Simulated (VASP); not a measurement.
# Nb (I4/mmm) in VASP: notebook, part 2 of 2

VASP 6.6.1. Earlier steps stand in the parts before.

## 6. Single point, r2SCAN

File POSCAR:

```
Nb
1.0
    0.0000000000      1.8843456462      2.6644647437
    1.8843456462      0.0000000000      2.6644647437
    1.8843456462      1.8843456462      0.0000000000
Nb
1
Direct
    0.0000000000      0.0000000000      0.0000000000
```

File INCAR.step1:

```
PREC     = Accurate       # precision mode
ENCUT    = 520            # plane-wave cutoff, eV
ISMEAR   = 0              # smearing method
SIGMA    = 0.15           # smearing width, eV
LREAL    = F              # projectors in reciprocal space
LASPH    = T              # aspherical terms in the spheres
NELM     = 80             # most SCF steps
NBANDS   = 12             # bands
GGA      = PE             # functional
ALGO     = Normal         # electronic algorithm
EDIFF    = 1E-4           # SCF threshold, eV
LWAVE    = T              # write WAVECAR
LCHARG   = F              # write CHGCAR
```

File INCAR.step2:

```
PREC     = Accurate       # precision mode
ENCUT    = 520            # plane-wave cutoff, eV
EDIFF    = 1E-7           # SCF threshold, eV
ISMEAR   = 0              # smearing method
SIGMA    = 0.15           # smearing width, eV
LREAL    = F              # projectors in reciprocal space
LASPH    = T              # aspherical terms in the spheres
NELM     = 80             # most SCF steps
ALGO     = Normal         # electronic algorithm
ISIF     = 2              # what is computed and relaxed
LWAVE    = F              # write WAVECAR
LCHARG   = T              # write CHGCAR
METAGGA  = R2SCAN         # meta-GGA
LMIXTAU  = T            
LELF     = T              # ELF
LVHAR    = T            
NBANDS   = 12             # bands
ISTART   = 1
```

File KPOINTS:

```
regular mesh
0
Gamma
  22 22 22
```

Potentials or basis: VASP PAW PBE potentials, release 64 (Nb_sv).

Run with:

```bash
$ cat potpaw_PBE.64/Nb_sv/POTCAR > POTCAR
$ cp INCAR.step1 INCAR
$ mpirun -np 1 vasp_std > vasp.out
$ cp INCAR.step2 INCAR
$ mpirun -np 1 vasp_std > vasp.out
```

OUTCAR:

```text
PREC = Accurate
   ENCUT = 520
   EDIFF = 1E-7
   ISMEAR = 0
   LREAL = F
   LASPH = T
   NELM = 80
   ISIF = 2
   METAGGA = R2SCAN
   ISTART = 1

 ion  position               nearest neighbor table
   1  0.000  0.000  0.000-

  LATTYP: Found a body centered tetragonal cell.
 ALAT       =     2.6648671691
 C/A-ratio  =     1.9996979772

  Lattice vectors:

 A1 = (  -1.8843456462,   0.0000000000,   2.6644647437)
 A2 = (   1.8843456462,   0.0000000000,   2.6644647437)
 A3 = (   0.0000000000,   1.8843456462,  -2.6644647437)

Analysis of symmetry for initial positions (statically):
=====================================================================
 Subroutine PRICEL returns:
 Original cell was already a primitive cell.

 Routine SETGRP: Setting up the symmetry group for a
 body centered tetragonal supercell.

 Subroutine GETGRP returns: Found 16 space group operations
 (whereof 16 operations were pure point group operations)
 out of a pool of 16 trial point group operations.

The static configuration has the point symmetry D_4h.

Analysis of symmetry for dynamics (positions and initial velocities):
=====================================================================
 Subroutine PRICEL returns:
 Original cell was already a primitive cell.

 Routine SETGRP: Setting up the symmetry group for a
 body centered tetragonal supercell.

 Subroutine GETGRP returns: Found 16 space group operations
 (whereof 16 operations were pure point group operations)
 out of a pool of 16 trial point group operations.

The dynamic configuration has the point symmetry D_4h.

 Subroutine INISYM returns: Found 16 space group operations
 (whereof 16 operations are pure point group operations),
 and found     1 'primitive' translations

----------------------------------------------------------------------------------------

[... 110 lines left out ...]
     AMIX_MAG =   1.60;   BMIX_MAG =  1.00
  volume/ion in A,a.u.               =      18.92       127.69
  Fermi-wavevector in a.u.,A,eV,Ry     =   1.444560  2.729823 28.392005  2.086754
  Thomas-Fermi vector in A             =   2.562841
   LORBIT       =      0    0 simple, 1 ext, 2 COOP (PROOUT), +10 PAW based schemes
   METAGGA = R2SCAN    functional components
   LHFCALC =     F    Hartree Fock is set to
   AEXX    =    0.0000 exact exchange contribution
   IVDW    =     0    specifies the selected vdW correction
   LEPSILON=     F    determine dielectric tensor
   LRPA    =     F    only Hartree local field effects (RPA)
 non-spin polarized calculation
 Gauss-broadening in eV      SIGMA  =   0.15
  energy-cutoff  :      520.00
  volume of cell :       18.92
 maximum number of plane-waves:       521
   NGX = 13   NGY = 13   NGZ =  9

 number of electron      13.0000000 magnetization

 Free energy of the ion-electron system (eV)
  ---------------------------------------------------
  ext. energy  EPLUGINS =         0.00000000
  ---------------------------------------------------
  free energy    TOTEN  =       -24.63110675 eV

  energy without entropy =      -24.61890832  energy(sigma->0) =      -24.62500753

 E-fermi :  10.6331     XC(G=0): -13.2822

 val. band max:       10.6320988427   @ k =   0.1364  -0.0000   0.0909
 cond. band min:      10.6347509626   @ k =  -0.4091   0.2727   0.0909
 fundamental gap:      0.0026521199
 Fermi energy:        10.6331377021

 k-point     1 :       0.0000    0.0000    0.0000
  band No.  band energies     occupation
      1     -45.8385      2.00000
      2     -20.7254      2.00000
      3     -20.1553      2.00000
      4     -20.1553      2.00000
      5       4.3734      2.00000
      6       8.3977      2.00000
      7      10.0504      2.00000
      8      13.2420      0.00000
      9      13.2420      0.00000
     10      16.4295      0.00000
     11      23.3201      0.00000
     12      24.8141      0.00000
[... 331 lines left out ...]
 k-point    24 :      -0.4545    0.0455    0.0000
  band No.  band energies     occupation
      1     -45.5434      2.00000
      2     -22.0039      2.00000
      3     -20.8339      2.00000
      4     -20.0431      2.00000
      5       6.9675      2.00000
      6       9.1669      2.00000
      7      12.2061      0.00000
      8      12.9233      0.00000
      9      15.3976      0.00000
     10      15.7479      0.00000
     11      21.9523      0.00000
     12      22.7767      0.00000

 [... further k-points ...]
[... 5 lines left out ...]
  --------------------------------------------------------------------------------------
  -------------------------------------------------------------------------------------
  Total        0.3154071      0.3154071     -1.8016403      0.0000000     -0.0000000      0.0000000
  in kB       26.7067467     26.7067467   -152.5518814      0.0000000     -0.0000000      0.0000000
  external PRESSURE =     -33.0461293 kB  Pullay stress =       0.0000000 kB

 VOLUME and BASIS-vectors are now :
 -----------------------------------------------------------------------------
  energy-cutoff  :      520.00
  volume of cell :       18.92
      direct lattice vectors                 reciprocal lattice vectors
     0.000000000  1.884345646  2.664464744    -0.265344100  0.265344100  0.187654951
     1.884345646  0.000000000  2.664464744     0.265344100 -0.265344100  0.187654951
     1.884345646  1.884345646  0.000000000     0.265344100  0.265344100 -0.187654951

 POSITION                                       TOTAL-FORCE (eV/Angst)
 -----------------------------------------------------------------------------------
      0.00000      0.00000      0.00000        -0.000000      0.000000      0.000000
 -----------------------------------------------------------------------------------
    total drift:                                0.000000      0.000000     -0.000000

  FREE ENERGIE OF THE ION-ELECTRON SYSTEM (eV)
  ---------------------------------------------------
  free  energy   TOTEN  =       -24.6311067516 eV

  energy  without entropy=      -24.6189083159  energy(sigma->0) =      -24.62500753
```

OUTCAR.step1:

```text
PREC = Accurate
   ENCUT = 520
   ISMEAR = 0
   LREAL = F
   LASPH = T
[... 576 lines left out ...]

 POSITION                                       TOTAL-FORCE (eV/Angst)
 -----------------------------------------------------------------------------------
      0.00000      0.00000      0.00000         0.000000     -0.000000      0.000000
 -----------------------------------------------------------------------------------
    total drift:                                0.000000      0.000000     -0.000000

  FREE ENERGIE OF THE ION-ELECTRON SYSTEM (eV)
  ---------------------------------------------------
  free  energy   TOTEN  =        -9.9920979015 eV

  energy  without entropy=       -9.9790510034  energy(sigma->0) =       -9.98557445
```

OSZICAR.step1:

```text
N       E                     dE             d eps       ncg     rms          rms(c)
DAV:   1     0.118274978956E+03    0.11827E+03   -0.72620E+03 20088   0.107E+03
DAV:   2    -0.538668738557E+01   -0.12366E+03   -0.11870E+03 21728   0.388E+02
DAV:   3    -0.100654321518E+02   -0.46787E+01   -0.44584E+01 28912   0.665E+01
DAV:   4    -0.103638806043E+02   -0.29845E+00   -0.29651E+00 27916   0.152E+01
DAV:   5    -0.103747829621E+02   -0.10902E-01   -0.10897E-01 29560   0.247E+00    0.691E+00
DAV:   6    -0.100261097138E+02    0.34867E+00   -0.54947E-01 32024   0.925E+00    0.250E+00
DAV:   7    -0.998720882493E+01    0.38901E-01   -0.16038E-01 33132   0.501E+00    0.917E-01
DAV:   8    -0.999202178177E+01   -0.48130E-02   -0.12569E-02 22648   0.141E+00    0.581E-02
DAV:   9    -0.999208020642E+01   -0.58425E-04   -0.10723E-03 32708   0.294E-01    0.620E-02
DAV:  10    -0.999209790149E+01   -0.17695E-04   -0.54561E-05 14160   0.101E-01
   1 F= -.99920979E+01 E0= -.99855745E+01  d E =-.130469E-01
```

Wall time 7.7 min (1 thread of Intel Xeon 6975P-C (Granite Rapids), shared host); peak memory 0.29 GiB.

Results:

- Free energy: -24.6311 eV
- Pressure: -3.3 GPa
- Band gap on the k mesh: zero (an odd number of electrons rules out a gap without spin polarisation)

Stress tensor (GPa, compression positive):
```
  2.67   0.00   0.00
  0.00   2.67   0.00
  0.00   0.00 -15.26
```

Caveat: the stress differs along the axes, from -15 to 3 GPa; the PAW data sets were made with another functional, which shifts forces and pressure a little.

## 7. Overview

| cell | gap on the mesh (eV) | pressure (GPa) |
| --- | --- | --- |
| a = 2.914, b = 2.914, c = 3.249 Å, angles 56.1, 56.1, 67.8°, 1 atom | none | -7.3 |
| a = 3.178, b = 3.178, c = 2.741 Å, angles 64.5, 64.5, 51.1°, 1 atom | none | -5.0 |
| a = 2.955, b = 2.955, c = 3.075 Å, angles 58.6, 58.6, 62.7°, 1 atom | none | -3.5 |
| a = 3.046, b = 3.046, c = 2.898 Å, angles 61.6, 61.6, 56.8°, 1 atom | none | -3.6 |
| a = 3.263, b = 3.263, c = 2.665 Å, angles 65.9, 65.9, 48.2°, 1 atom | none | -3.3 |

Alike in all rows: task single point; level r2SCAN; potentials or basis VASP PAW PBE potentials, release 64 (Nb_sv); no spin polarisation; k mesh 22 × 22 × 22; cutoff (eV) 520; smearing gaussian 0.15 eV.

Caveats: the PAW data sets were made with another functional, which shifts forces and pressure a little; the stress differs along the axes, from -14 to -4 GPa (at least some runs); the cell stands under tension (at least some runs); the stress differs along the axes, from -15 to 2 GPa (at least some runs); the stress differs along the axes, from -9 to 6 GPa (at least some runs); the stress differs along the axes, from -15 to 3 GPa (at least some runs).

Absolute energies hang on the potentials; compare differences alone.
